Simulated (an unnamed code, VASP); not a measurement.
WS2 in VASP and in the unnamed code

File INCAR:

```
PREC = Accurate
ENCUT = 500
EDIFF = 1E-6
ISMEAR = 0
SIGMA = 0.05
LREAL = False
LASPH = True
NELM = 120
ALGO = Normal
ISIF = 2
LWAVE = False
LCHARG = False
GGA = PS
IVDW = 12
NBANDS = 20
GGA_COMPAT = False
```

Contents of KPOINTS:

```
Automatic mesh
0
Gamma
  12 12 2
```

POSCAR

```
WS2
1.0
    3.1835163552      0.0000000000      0.0000000000
   -1.5917581776      2.7570060369      0.0000000000
    0.0000000000      0.0000000000     16.9505778900
W S
1 2
Direct
    0.3333333333      0.6666666667      0.0000000000
    0.6533904751      0.3696045633      0.9079994900
    0.6666666667      0.3333333333      0.0920005100
```

Input for the unnamed code:

```yaml
crystal:
  lattice:
    - [3.1835163552, 0.0, 0.0]
    - [-1.5917581776, 2.7570060369, 0.0]
    - [0.0, 0.0, 16.95057789]
  atoms:
    - { symbol: W, position: [0.3333333333, 0.6666666667, 0.0] }
    - { symbol: S, position: [0.6533904751, 0.3696045633, 0.90799949] }
    - { symbol: S, position: [0.6666666667, 0.3333333333, 0.09200051] }
basis:
  ecutwfc: 420
kpoints:
  mp_grid: { grid: [12, 12, 2] }
hamiltonian:
  xc: pbesol
  dispersion: d3bj
scf:
  occupations: { method: gaussian, width: 0.05 }
output:
  forces: true
  stress: true
  eigenvalues: true
```

Alike in both runs: task single point; functional PBEsol; dispersion D3(BJ); k mesh 12 × 12 × 2; occupations gaussian, width 0.05 eV; no spin polarisation.

```csv
,VASP,unnamed code
version,VASP 6.6.1,unnamed code
potentials or method,"VASP PAW PBE potentials, release 64 (W_sv, S)","scalar-relativistic, plane waves, PAW"
plane-wave cutoff (eV),500,420
valence electrons in the cell,26,26
```

|  | VASP | unnamed code | unnamed code less VASP |
| --- | --- | --- | --- |
| gap on the k mesh at the Fermi level (eV) | 1.77 | 1.77 | -0.004 |
| least direct gap on the mesh (eV) | 1.77 | 1.77 | -0.004 |
| rms of the force components (eV/Å) | 0.741 | 0.741 | -0.0004 |

VASP's potentials were made for PBE, not for PBEsol. Atom by atom the forces differ by 0.010 eV/Å (rms over components).

Neither program's run includes spin-orbit coupling.

Run times:

|  | VASP | unnamed code |
| --- | --- | --- |
| wall time | not given | 35 s |
| run on | 1 core | 1 thread |
| processor | virtual AMD Turin | Arm Neoverse V1 |
| launch command | `mpirun -np 1 vasp_std > vasp.out` | `dft run input.yaml --threads 1 --pin off --max-ram 2560MiB --backend cpu --events-out ev --progress --plain --runs-dir out` |

Each run was timed once on a shared host, so it is rough. A run may also have computed things that aren't shown. The unnamed code was a development build.
